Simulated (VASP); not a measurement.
Set up this calculation in VASP 6.6.1, as the native input.

```
Task                   : single point
Functional             : PBE
Potentials or basis    : VASP PAW PBE potentials, release 64 (Sc_sv, Sb, S)
Cutoff                 : 520 eV
k mesh                 : 4 × 2 × 2
Occupations            : gaussian, width 0.1 eV
Spin                   : no spin polarisation
Dipole correction      : no
Further INCAR settings : ALGO = Normal; EDIFF = 1e-07; NBANDS = 45
```

The structure of ScSbS3 lies in POSCAR:

```
ScSbS3
1.0
    2.0593943476     -3.5669756429      0.0000000000
   -6.1781830428     -3.5669756429      0.0000000000
    0.0000000000      0.0000000000     -7.9258543916
Sc Sb S
2 2 6
Direct
    0.5000000000      0.8333333333      0.5000000000
    0.0000000000      0.3333333333      0.5000000000
    0.0000000000      0.6666666667      1.0000000000
    0.5000000000      0.1666666667      1.0000000000
    0.0000000000      1.0000000000      0.2036288062
    0.5000000000      0.5000000000      0.2036288062
    0.0000000000      1.0000000000      0.7963711938
    0.5000000000      0.5000000000      0.7963711938
    0.0000000000      0.6666666667      0.5000000000
    0.5000000000      0.1666666667      0.5000000000
```

One way to write it, as run:

INCAR

```
SYSTEM = ScSbS3
PREC = Accurate
ENCUT = 520
EDIFF = 1E-7
ISMEAR = 0
SIGMA = 0.1
LREAL = .False.
LASPH = .True.
NELM = 60
ALGO = Normal
ISIF = 2
LWAVE = .False.
LCHARG = .True.
GGA = PE
LELF = .True.
LVHAR = .True.
NBANDS = 45
```

KPOINTS

```
Automatic mesh
0
Gamma
  4 2 2
  0 0 0
```

Potentials or basis: VASP PAW PBE potentials, release 64 (Sc_sv, Sb, S).

The run is started by

```bash
$ cat potpaw_PBE.64/Sc_sv/POTCAR potpaw_PBE.64/Sb/POTCAR potpaw_PBE.64/S/POTCAR > POTCAR
$ mpirun -np 1 vasp_std > vasp.out
```

Results of the run:

The pressure is 0.1 GPa, the largest force is 0.062 eV/Å and the band gap on the k mesh is 0.64 eV.

Caveat: the k points lie up to 0.44 Å⁻¹ apart; semilocal functionals underestimate gaps, and a narrow one can read as zero; spin-orbit coupling is left out, which moves the levels of the heavy elements.

It took 85 s on 1 thread of Intel(R) Xeon(R) 6975P-C (Granite Rapids) (shared host), peak memory 0.37 GiB.
